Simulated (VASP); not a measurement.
# ScAl3 (Pm-3m) in VASP: further runs, part 2 of 2

VASP 6.6.1. Earlier steps stand in the parts before.

### Step 3. Single point, PBEsol (equal strain along all axes, cell held: -6.0 %)

Input file INCAR:

```
SYSTEM = ScAl3
ALGO = Normal
EDIFF = 1E-7
ENCUT = 520
GGA = PS
ISIF = 2
ISMEAR = 0
LASPH = .TRUE.
LCHARG = .FALSE.
LREAL = .FALSE.
LWAVE = .FALSE.
NBANDS = 18
NELM = 60
PREC = Accurate
SIGMA = 0.1
```

Input file KPOINTS:

```
k-points
0
G
  14 14 14
  0 0 0
```

Input file POSCAR:

```
ScAl3
1.0
    3.8270206983      0.0000000000      0.0000000000
    0.0000000000      3.8270206983      0.0000000000
    0.0000000000      0.0000000000      3.8270206983
Sc Al
1 3
Direct
    0.0000000000      0.0000000000      0.0000000000
    0.5000000000      0.0000000000      0.5000000000
    0.0000000000      0.5000000000      0.5000000000
    0.5000000000      0.5000000000      0.0000000000
```

Potentials or basis: VASP PAW PBE potentials, release 64 (Sc_sv, Al).

Started as:

```bash
$ cat potpaw_PBE.64/Sc_sv/POTCAR potpaw_PBE.64/Al/POTCAR > POTCAR
$ mpirun -np 1 vasp_std > vasp.out
```

OUTCAR:

```text
SYSTEM = ScAl3
   EDIFF = 1E-7
   ENCUT = 520
   GGA = PS
   ISIF = 2
   ISMEAR = 0
   LASPH = .TRUE.
   LREAL = .FALSE.
   NELM = 60
   PREC = Accurate

 ion  position               nearest neighbor table
   1  0.000  0.000  0.000-   2 2.71   3 2.71   4 2.71   2 2.71   3 2.71   3 2.71   4 2.71   3 2.71
                             2 2.71   4 2.71   2 2.71   4 2.71
   2  0.500  0.000  0.500-   1 2.71   3 2.71   4 2.71   1 2.71   4 2.71   3 2.71   4 2.71   4 2.71
                             1 2.71   3 2.71   1 2.71   3 2.71
   3  0.000  0.500  0.500-   1 2.71   2 2.71   4 2.71   1 2.71   4 2.71   1 2.71   2 2.71   1 2.71
                             2 2.71   4 2.71   4 2.71   2 2.71
   4  0.500  0.500  0.000-   1 2.71   2 2.71   3 2.71   2 2.71   3 2.71   1 2.71   2 2.71   2 2.71
                             1 2.71   3 2.71   3 2.71   1 2.71

  LATTYP: Found a simple cubic cell.
 ALAT       =     3.8270206983

  Lattice vectors:

 A1 = (   3.8270206983,   0.0000000000,   0.0000000000)
 A2 = (   0.0000000000,   3.8270206983,   0.0000000000)
 A3 = (   0.0000000000,   0.0000000000,   3.8270206983)

Analysis of symmetry for initial positions (statically):
=====================================================================
 Subroutine PRICEL returns:
[... 173 lines left out ...]
  energy without entropy =      -19.98888660  energy(sigma->0) =      -19.99169638

 E-fermi :   9.1120     XC(G=0): -11.2999

 val. band max:        9.1056420151   @ k =   0.2143   0.1429   0.0714
 cond. band min:       9.1250121367   @ k =   0.5000   0.2857   0.2143
 fundamental gap:      0.0193701216
 Fermi energy:         9.1119566058

 k-point     1 :       0.0000    0.0000    0.0000
  band No.  band energies     occupation
      1     -38.9707      2.00000
      2     -17.8595      2.00000
      3     -17.8595      2.00000
      4     -17.8595      2.00000
      5      -1.9650      2.00000
      6       6.1742      2.00000
[... 481 lines left out ...]
      5      -0.2060      2.00000
      6       2.7080      2.00000
[... 10 lines left out ...]
     17      15.0372      0.00000
     18      15.6869      0.00000

 [... further k-points ...]
[... 5 lines left out ...]
  --------------------------------------------------------------------------------------
  -------------------------------------------------------------------------------------
  Total        8.7371751      8.7371751      8.7371751     -0.0000000     -0.0000000      0.0000000
  in kB      249.7463712    249.7463712    249.7463712     -0.0000000     -0.0000000      0.0000000
  external PRESSURE =     249.7463712 kB  Pullay stress =       0.0000000 kB

 VOLUME and BASIS-vectors are now :
 -----------------------------------------------------------------------------
  energy-cutoff  :      520.00
  volume of cell :       56.05
      direct lattice vectors                 reciprocal lattice vectors
     3.827020698  0.000000000  0.000000000     0.261299867  0.000000000  0.000000000
     0.000000000  3.827020698  0.000000000     0.000000000  0.261299867  0.000000000
     0.000000000  0.000000000  3.827020698     0.000000000  0.000000000  0.261299867

 POSITION                                       TOTAL-FORCE (eV/Angst)
 -----------------------------------------------------------------------------------
      0.00000      0.00000      0.00000         0.000000      0.000000      0.000000
      1.91351      0.00000      1.91351         0.000000      0.000000      0.000000
      0.00000      1.91351      1.91351         0.000000      0.000000      0.000000
      1.91351      1.91351      0.00000         0.000000      0.000000      0.000000
 -----------------------------------------------------------------------------------
    total drift:                               -0.000000     -0.000000     -0.000000

  FREE ENERGIE OF THE ION-ELECTRON SYSTEM (eV)
  ---------------------------------------------------
  free  energy   TOTEN  =       -19.9945061626 eV

  energy  without entropy=      -19.9888866012  energy(sigma->0) =      -19.99169638
```

stdout:

```text
POSCAR found type information on POSCAR ScAl
 POSCAR found :  2 types and       4 ions
 scaLAPACK will be used
 -----------------------------------------------------------------------------
|                                                                             |
|                                                                             |
|     You enforced a specific xc type in the INCAR file but a different       |
|     I HOPE YOU KNOW WHAT YOU ARE DOING!                                     |
|                                                                             |
 -----------------------------------------------------------------------------

 LDA part: xc-table for (Slater+PW92), standard interpolation
 POSCAR, INCAR and KPOINTS ok, starting setup
 FFT: planning ... GRIDC
 FFT: planning ... GRID_SOFT
 FFT: planning ... GRID
 WAVECAR not read
 entering main loop
```

Wall time 40 s (1 thread of Intel Xeon 6975P-C (Granite Rapids), shared host); peak memory 0.24 GiB.

Results:

- Free energy: -19.9945 eV
- Pressure: 25.0 GPa
- Band gap on the k mesh: zero (bands 10 and 11 overlap by 4.43 eV)

Levels at points of the mesh, in eV from the Fermi level:
```
           k point  band 7  band 8  band 9  band 10  band 11  band 12  band 13  band 14
(0.00, 0.00, 0.00)   -2.94   -1.85   -1.85    -1.85     1.17     1.36     1.36     1.36
(0.50, 0.00, 0.00)   -2.04   -2.04   -1.95     1.36     1.36     1.36     1.83     2.09
(0.50, 0.50, 0.00)   -5.88   -4.84   -0.70    -0.70     1.26     1.58     2.50     3.02
(0.50, 0.50, 0.50)   -5.15   -5.15   -3.07    -3.07    -3.07     1.47     3.13     3.13
```

Caveat: the cell differs from its parent crystal (equal strain along all axes, cell held: -6.0 %); the cell stands under pressure; the PAW data sets were made with another functional, which shifts forces and pressure a little.

### Step 4. Single point, PBEsol (equal strain along all axes, cell held: -4.0 %)

Input file INCAR:

```
ALGO = Normal
EDIFF = 1E-7
ENCUT = 520
GGA = PS
ISIF = 2
ISMEAR = 0
LASPH = T
LCHARG = F
LREAL = F
LWAVE = F
NBANDS = 18
NELM = 80
PREC = Accurate
SIGMA = 0.1
```

Input file KPOINTS:

```
k-points
0
Gamma
  14 14 14
```

Input file POSCAR:

```
ScAl3
1.0
    3.9084466706      0.0000000000      0.0000000000
    0.0000000000      3.9084466706      0.0000000000
    0.0000000000      0.0000000000      3.9084466706
Sc Al
1 3
Direct
    0.0000000000      0.0000000000      0.0000000000
    0.5000000000      0.0000000000      0.5000000000
    0.0000000000      0.5000000000      0.5000000000
    0.5000000000      0.5000000000      0.0000000000
```

Started as:

```bash
$ cat potpaw_PBE.64/Sc_sv/POTCAR potpaw_PBE.64/Al/POTCAR > POTCAR
$ mpirun -np 1 vasp_std > vasp.out
```

Wall time 58 s (1 thread of Intel Xeon 6975P-C (Granite Rapids), shared host); peak memory 0.25 GiB.

Results (log left out):

| Item | Value |
| --- | --- |
| Free energy | -20.4415 eV |
| Pressure | 14.6 GPa |
| Band gap on the k mesh | zero (bands 10 and 11 overlap by 4.28 eV) |

Levels at points of the mesh, in eV from the Fermi level:
```
           k point  band 8  band 9  band 10  band 11  band 12  band 13
(0.00, 0.00, 0.00)   -1.85   -1.85    -1.85     1.18     1.34     1.34
(0.50, 0.00, 0.00)   -1.94   -1.80     1.22     1.22     1.34     1.67
(0.50, 0.50, 0.00)   -4.70   -0.65    -0.65     1.23     1.50     2.35
(0.50, 0.50, 0.50)   -4.99   -3.06    -3.06    -3.06     1.27     2.95
```

Caveat: the cell differs from its parent crystal (equal strain along all axes, cell held: -4.0 %); the cell stands under pressure; the PAW data sets were made with another functional, which shifts forces and pressure a little.

### Step 5. Summary

| cell | gap on the mesh (eV) | pressure (GPa) |
| --- | --- | --- |
| a = 4.316 Å, 4 atoms | none | -11.1 |
| a = 3.827 Å, 4 atoms | none | 25.0 |
| a = 3.908 Å, 4 atoms | none | 14.6 |

Alike in all rows: task single point; level PBEsol; potentials or basis VASP PAW PBE potentials, release 64 (Sc_sv, Al); no spin polarisation; k mesh 14 × 14 × 14; cutoff (eV) 520; smearing gaussian 0.1 eV.

Caveats: the PAW data sets were made with another functional, which shifts forces and pressure a little; the cell stands under pressure (at least some runs); the cell stands under tension (at least some runs).

Absolute energies hang on the potentials; compare differences alone.

The gap in the log of VASP goes by the Fermi energy; the results here count the filled bands.